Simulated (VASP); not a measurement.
Input of a VASP 6.6.1 run:

Contents of POSCAR:

```
C
1.0
    2.4649740423      0.0000000000      0.0000000000
   -1.2324870212      2.1347301403      0.0000000000
    0.0000000000      0.0000000000      6.7441727653
C
4
Direct
    0.0000000000      0.0000000000      0.2500000000
    0.0000000000      0.0000000000      0.7500000000
    0.3333333333      0.6666666667      0.2500000000
    0.6666666667      0.3333333333      0.7500000000
```

Contents of INCAR.step1:

```
SYSTEM = C
PREC     = Accurate       ! precision mode
ENCUT    = 600            ! plane-wave cutoff, eV
ISMEAR   = 0              ! smearing method
SIGMA    = 0.1            ! smearing width, eV
LREAL    = .False.        ! projectors in reciprocal space
LASPH    = .True.         ! aspherical terms in the spheres
NELM     = 100            ! most SCF steps
GGA      = PE             ! functional
ALGO     = Normal         ! electronic algorithm
EDIFF    = 1E-4           ! SCF threshold, eV
LWAVE    = .True.         ! write WAVECAR
LCHARG   = .False.        ! write CHGCAR
```

INCAR.step2

```
SYSTEM = C
PREC     = Accurate       ! precision mode
ENCUT    = 600            ! plane-wave cutoff, eV
EDIFF    = 1E-6           ! SCF threshold, eV
ISMEAR   = 0              ! smearing method
SIGMA    = 0.1            ! smearing width, eV
LREAL    = .False.        ! projectors in reciprocal space
LASPH    = .True.         ! aspherical terms in the spheres
NELM     = 100            ! most SCF steps
ALGO     = Normal         ! electronic algorithm
ISIF     = 3              ! what is computed and relaxed
LWAVE    = .False.        ! write WAVECAR
LCHARG   = .False.        ! write CHGCAR
METAGGA  = R2SCAN         ! meta-GGA
LMIXTAU  = .True.       
IBRION   = 2              ! ionic algorithm
NSW      = 70             ! ionic steps
EDIFFG   = -0.005         ! ionic threshold
ISTART   = 1
```

The input KPOINTS:

```
Automatic mesh
0
Gamma
  21 21 6
  0 0 0
```

Potentials or basis: VASP PAW PBE potentials, release 64 (C).

The run is started by

```bash
$ cat potpaw_PBE.64/C/POTCAR > POTCAR
$ cp INCAR.step1 INCAR
$ mpirun -np 1 vasp_std > vasp.out
$ cp INCAR.step2 INCAR
$ mpirun -np 1 vasp_std > vasp.out
```

Predict the relaxed volume.

9.09 Å³/atom.

Estimate the space group after relaxing (to 0.1 Å).

P6_3/mmc (No. 194).

Final structure:
```
C
1.0
     2.45680    0.00000    0.00000
    -1.22840    2.12765    0.00000
     0.00000    0.00000    6.95247
C
4
Direct
  0.00000 0.00000 0.25000
  0.00000 0.00000 0.75000
  0.33333 0.66667 0.25000
  0.66667 0.33333 0.75000
```

Caveat: the PAW data sets were made with another functional, which shifts forces and pressure a little.

The r2SCAN cell relaxation behind this (4 atoms in its input) needed 19 min on one MPI rank of Intel Xeon 6975P-C (Granite Rapids). The host was shared with other jobs.
